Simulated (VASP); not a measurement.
Pd, 4 atoms in the cell. It takes space group P6_3/mmc (No. 194, hexagonal). The conventional cell has a = 2.736 Å, b = 2.736 Å, c = 8.986 Å, α = 90.00°, β = 90.00°, γ = 120.00°. Pd (site symmetry -3m) has 12 Pd at 2.74 to 2.75 Å within 3.6 Å. Pd (site symmetry -6m2) has 12 Pd at 2.74 to 2.75 Å within 3.6 Å. This isn't the form of Pd at room conditions, which is fcc.

```yaml
Program: VASP 6.6.1
Task: single point
Functional: PBEsol
Potentials_or_basis: VASP PAW PBE potentials, release 64 (Pd)
Cutoff: 520 eV
k_mesh: 12 × 12 × 2
Occupations: gaussian, width 0.1 eV
Spin: no spin polarisation
Dipole_correction: no
Further_INCAR_settings: ALGO = Normal; EDIFF = 1e-07; NBANDS = 28
```

Potentials or basis: VASP PAW PBE potentials, release 64 (Pd).

Launch:

```sh
$ cat potpaw_PBE.64/Pd/POTCAR > POTCAR
$ mpirun -np 1 vasp_std > vasp.out
```

Hardware: 1 thread of Intel(R) Xeon(R) 6975P-C (Granite Rapids), with other jobs on the host.

How long does it take, and how much memory?

Wall time 30 s on 1 thread of Intel(R) Xeon(R) 6975P-C (Granite Rapids), on a shared host, peak memory 0.19 GiB. Counts: scf iterations 14, k points 38.
